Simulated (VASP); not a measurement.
# Sc2S (CdCl2 type) (R-3m) in VASP: a series of runs, part 2 of 2

VASP 6.6.1.

**3. Single point, PBE (12.39 Å³/atom)**

Contents of INCAR:

```
  ALGO = Normal
  EDIFF = 1E-6
  ENCUT = 520
  GGA = PE
  ISIF = 2
  ISMEAR = -1
  LASPH = T
  LCHARG = T
  LELF = T
  LREAL = F
  LVHAR = T
  LWAVE = F
  NBANDS = 21
  NELM = 60
  PREC = Accurate
  SIGMA = 0.05
```

Contents of KPOINTS:

```
k-points
0
Gamma
  12 12 12
```

Contents of POSCAR:

```
Sc2S
1.0
    1.5655655238     -0.9038796766      4.3793450835
    0.0000000000      1.8077593532      4.3793450835
   -1.5655655238     -0.9038796766      4.3793450835
S Sc
1 2
Direct
    0.0000000000      0.0000000000      0.0000000000
    0.2342688736      0.2342688736      0.2342688736
    0.7657311264      0.7657311264      0.7657311264
```

Potentials or basis: VASP PAW PBE potentials, release 64 (S, Sc_sv).

The run is started by

```bash
cat potpaw_PBE.64/S/POTCAR potpaw_PBE.64/Sc_sv/POTCAR > POTCAR
mpirun -np 1 vasp_std > vasp.out
```

OUTCAR:

```text
EDIFF = 1E-6
   ENCUT = 520
   GGA = PE
   ISIF = 2
   ISMEAR = -1
   LASPH = T
   LREAL = F
   NELM = 60
   PREC = Accurate

 ion  position               nearest neighbor table
   1  0.000  0.000  0.000-   3 2.23   3 2.23   2 2.23   2 2.23   2 2.23   3 2.23   3 3.08   2 3.08

   2  0.234  0.234  0.234-   1 2.23   1 2.23   1 2.23   3 2.53   3 2.53   3 2.53   1 3.08   3 3.17
                             3 3.17   3 3.17
   3  0.766  0.766  0.766-   1 2.23   1 2.23   1 2.23   2 2.53   2 2.53   2 2.53   1 3.08   2 3.17
                             2 3.17   2 3.17

  LATTYP: Found a trigonal (rhomboedric) cell.
 ALAT       =     4.7377903330
 COS(alpha) =     0.7816159989

  Lattice vectors:

 A1 = (   1.5655655238,  -0.9038796766,   4.3793450835)
 A2 = (   0.0000000000,   1.8077593532,   4.3793450835)
 A3 = (  -1.5655655238,  -0.9038796766,   4.3793450835)

Analysis of symmetry for initial positions (statically):
=====================================================================
 Subroutine PRICEL returns:
 Original cell was already a primitive cell.

 Routine SETGRP: Setting up the symmetry group for a
 trigonal (rhombohedral) supercell.

 Subroutine GETGRP returns: Found 12 space group operations
 (whereof 12 operations were pure point group operations)
 out of a pool of 12 trial point group operations.

The static configuration has the point symmetry D_3d.

Analysis of symmetry for dynamics (positions and initial velocities):
=====================================================================
 Subroutine PRICEL returns:
 Original cell was already a primitive cell.

 Routine SETGRP: Setting up the symmetry group for a
 trigonal (rhombohedral) supercell.

 Subroutine GETGRP returns: Found 12 space group operations
 (whereof 12 operations were pure point group operations)
[... 118 lines left out ...]
   EFERMI =   0.00;   METHOD = LEGACY
   ISMEAR =    -1;   SIGMA  =   0.05  broadening in eV -4-tet -1-fermi 0-gaus
   EFERMI_NEDOS =   21; number of points for ismear=-14 and -15
   IALGO  =     38    algorithm
   IMIX   =      4    mixing-type and parameters
     AMIX     =   0.40;   BMIX     =  1.00
     AMIX_MAG =   1.60;   BMIX_MAG =  1.00
  volume/ion in A,a.u.               =      12.39        83.64
  Fermi-wavevector in a.u.,A,eV,Ry     =   1.489407  2.814571 30.182259  2.218333
  Thomas-Fermi vector in A             =   2.602319
   LORBIT       =      0    0 simple, 1 ext, 2 COOP (PROOUT), +10 PAW based schemes
   GGA     = PE    functional components
   LHFCALC =     F    Hartree Fock is set to
   AEXX    =    0.0000 exact exchange contribution
   IVDW    =     0    specifies the selected vdW correction
   LEPSILON=     F    determine dielectric tensor
   LRPA    =     F    only Hartree local field effects (RPA)
 non-spin polarized calculation
  energy-cutoff  :      520.00
  volume of cell :       37.18
 maximum number of plane-waves:      1017
   NGX = 17   NGY = 17   NGZ = 17

 number of electron      28.0000002 magnetization

 Free energy of the ion-electron system (eV)
  ---------------------------------------------------
  ext. energy  EPLUGINS =         0.00000000
  ---------------------------------------------------
  free energy    TOTEN  =       -15.50409571 eV

  energy without entropy =      -15.49641830  energy(sigma->0) =      -15.50025701

 E-fermi :   9.8979     XC(G=0): -12.7040

 val. band max:        9.8846649482   @ k =  -0.1667   0.3333   0.0833
 cond. band min:       9.9065883373   @ k =   0.4167   0.2500   0.2500
 fundamental gap:      0.0219233892
 Fermi energy:         9.8978841698

 k-point     1 :       0.0000    0.0000    0.0000
  band No.  band energies     occupation
      1     -38.6629      2.00000
      2     -38.0873      2.00000
      3     -18.3142      2.00000
      4     -17.1732      2.00000
      5     -17.1732      2.00000
      6     -16.6971      2.00000
[... 565 lines left out ...]
     20      15.0554      0.00000
     21      15.6726      0.00000

 [... further k-points ...]

------------------------ aborting loop because EDIFF is reached ----------------------------------------

  FORCE on cell =-STRESS in cart. coord.  units (eV):
  Direction    XX          YY          ZZ          XY          YZ          ZX
  --------------------------------------------------------------------------------------
  -------------------------------------------------------------------------------------
  Total       20.8467731     20.8467731     20.8615117     -0.0000000     -0.0000000      0.0000000
  in kB      898.2704922    898.2704922    898.9055637     -0.0000000     -0.0000000      0.0000000
  external PRESSURE =     898.4821827 kB  Pullay stress =       0.0000000 kB

 VOLUME and BASIS-vectors are now :
 -----------------------------------------------------------------------------
  energy-cutoff  :      520.00
  volume of cell :       37.18
      direct lattice vectors                 reciprocal lattice vectors
     1.565565524 -0.903879677  4.379345083     0.319373410 -0.184390324  0.076114882
     0.000000000  1.807759353  4.379345083     0.000000000  0.368780649  0.076114882
    -1.565565524 -0.903879677  4.379345083    -0.319373410 -0.184390324  0.076114882

 POSITION                                       TOTAL-FORCE (eV/Angst)
 -----------------------------------------------------------------------------------
      0.00000      0.00000      0.00000         0.000000      0.000000      0.000000
      0.00000      0.00000      3.07783         0.000000      0.000000     -0.050639
      0.00000      0.00000     10.06020         0.000000      0.000000      0.050639
 -----------------------------------------------------------------------------------
    total drift:                                0.000000      0.000000     -0.000000

  FREE ENERGIE OF THE ION-ELECTRON SYSTEM (eV)
  ---------------------------------------------------
  free  energy   TOTEN  =       -15.5040957098 eV

  energy  without entropy=      -15.4964183048  energy(sigma->0) =      -15.50025701
```

stdout:

```text
POSCAR found type information on POSCAR S Sc
 POSCAR found :  2 types and       3 ions
 scaLAPACK will be used
 LDA part: xc-table for (Slater+PW92), standard interpolation
 POSCAR, INCAR and KPOINTS ok, starting setup
 FFT: planning ... GRIDC
 FFT: planning ... GRID_SOFT
 FFT: planning ... GRID
 WAVECAR not read
 entering main loop
```

Run time: 5.6 min. Hardware: 1 thread of Oxide Virtual Turin-like, shared host; peak memory 0.26 GiB.

What came out:

```yaml
Free_energy: -15.5041 eV
Pressure: 89.8 GPa
Largest_force: 0.051 eV/Å
Band_gap_on_the_k_mesh: zero (bands 14 and 15 overlap by 0.65 eV)
```

Forces in eV/Å, atoms in the order of the input:
```
S    0.000  0.000  0.000
Sc   0.000  0.000 -0.051
Sc   0.000  0.000  0.051
```

Levels at points of the mesh, in eV from the Fermi level:
```
           k point  band 12  band 13  band 14  band 15  band 16  band 17
(0.00, 0.00, 0.00)    -4.33    -1.21    -0.20    -0.20     2.69     2.69
(0.50, 0.00, 0.00)    -4.44    -1.70    -0.51     1.46     1.66     1.75
(0.50, 0.50, 0.00)    -4.67    -2.92    -0.67     2.83     3.05     3.45
(0.50, 0.50, 0.50)    -3.81    -2.01     0.20     0.20     1.56     1.56
```

Caveat: the cell stands under pressure.

**4. Single point, PBE (14.46 Å³/atom)**

This run uses another cell than the first one, of 14.46 Å³/atom.

Contents of INCAR:

```
PREC = Accurate
ENCUT = 520
EDIFF = 1E-6
ISMEAR = -1
SIGMA = 0.05
LREAL = False
LASPH = True
NELM = 60
ALGO = Normal
ISIF = 2
LWAVE = False
LCHARG = True
GGA = PE
LELF = True
LVHAR = True
NBANDS = 21
```

Contents of KPOINTS:

```
Automatic mesh
0
Gamma
  12 12 12
```

Contents of POSCAR:

```
Sc2S
1.0
    1.6200059144     -0.9353108507      4.7716134632
    0.0000000000      1.8706217016      4.7716134631
   -1.6200059144     -0.9353108507      4.7716134632
S Sc
1 2
Direct
    0.0000000000      0.0000000000      0.0000000000
    0.2376131740      0.2376131740      0.2376131740
    0.7623868260      0.7623868260      0.7623868260
```

The run is started by

```bash
cat potpaw_PBE.64/S/POTCAR potpaw_PBE.64/Sc_sv/POTCAR > POTCAR
mpirun -np 1 vasp_std > vasp.out
```

Run time: 4.5 min. Hardware: 1 thread of Oxide Virtual Turin-like, shared host; peak memory 0.31 GiB.

It converged, with:

* Free energy: -18.1051 eV
* Pressure: 48.7 GPa
* Largest force: 0.062 eV/Å
* Band gap on the k mesh: zero (bands 14 and 15 overlap by 0.79 eV)

Forces in eV/Å, atoms in the order of the input:
```
S    0.000  0.000  0.000
Sc   0.000  0.000 -0.062
Sc   0.000  0.000  0.062
```

Stress tensor (GPa, compression positive):
```
48.75  0.00  0.00
 0.00 48.75  0.00
 0.00  0.00 48.65
```

Levels at points of the mesh, in eV from the Fermi level:
| k point | band 10 | band 11 | band 12 | band 13 | band 14 | band 15 | band 16 | band 17 | band 18 | band 19 |
| --- | --- | --- | --- | --- | --- | --- | --- | --- | --- | --- |
| (0.00, 0.00, 0.00) | -6.72 | -4.16 | -4.16 | -2.21 | 0.14 | 0.14 | 1.69 | 2.10 | 2.10 | 2.55 |
| (0.50, 0.00, 0.00) | -7.16 | -5.62 | -4.54 | -1.75 | -0.92 | 0.80 | 1.25 | 1.34 | 3.69 | 4.25 |
| (0.50, 0.50, 0.00) | -7.47 | -5.48 | -4.67 | -2.43 | -1.06 | 1.66 | 2.55 | 3.03 | 3.03 | 4.32 |
| (0.50, 0.50, 0.50) | -7.34 | -3.90 | -3.90 | -1.59 | 0.46 | 0.46 | 0.79 | 1.61 | 1.61 | 2.04 |

Caveat: the cell stands under pressure.

The gap in the log of VASP goes by the Fermi energy; the results here count the filled bands.